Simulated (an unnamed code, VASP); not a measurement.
## Two plane-wave programs on BaF2

```xyz
3
Lattice="0.0000 3.0264 3.0264 3.0264 0.0000 3.0264 3.0264 3.0264 0.0000" Properties=species:S:1:pos:R:3 pbc="T T T"
Ba    0.0000    0.0000    0.0000
F     1.5132    1.5132    1.5132
F     4.5395    4.5395    4.5395
```

Alike in both runs: task single point; functional PBE; k mesh 6 × 6 × 6; occupations gaussian, width 0.02 eV; no spin polarisation.

|  | VASP | unnamed code |
| --- | --- | --- |
| version | VASP 6.6.1 | unnamed code |
| potentials or method | VASP PAW PBE potentials, release 64 (Ba_sv, F_h) | scalar-relativistic, plane waves, PAW |
| plane-wave cutoff (eV) | 1350 | 420 |
| valence electrons in the cell | 24 | 24 |

```csv
,VASP,unnamed code,unnamed code less VASP
gap on the k mesh at the Fermi level (eV),7.11,7.19,+0.078
least direct gap on the mesh (eV),7.21,7.30,+0.093
pressure (GPa),7.7,6.4,-1.36
```

With one functional, cell and mesh, what is left measures potentials, basis and numerics.

Spin-orbit coupling is off throughout.

Cost of the runs:

|  | VASP | unnamed code |
| --- | --- | --- |
| wall time | not given | 1.2 s |
| run on | 1 core | 1 thread |
| processor | Intel Xeon Platinum 8259CL (Skylake/Cascade Lake) | Arm Neoverse V1 |
| launch command | `mpirun -np 1 vasp_std > vasp.out` | `dft run input.yaml --threads 1 --pin off --max-ram 2560MiB --backend cpu --events-out ev --progress --plain --runs-dir out` |

Each run was timed once on a shared host, so it is rough. A time includes anything else that the run computed. The unnamed code was a development build. These times show the scale of the cost.
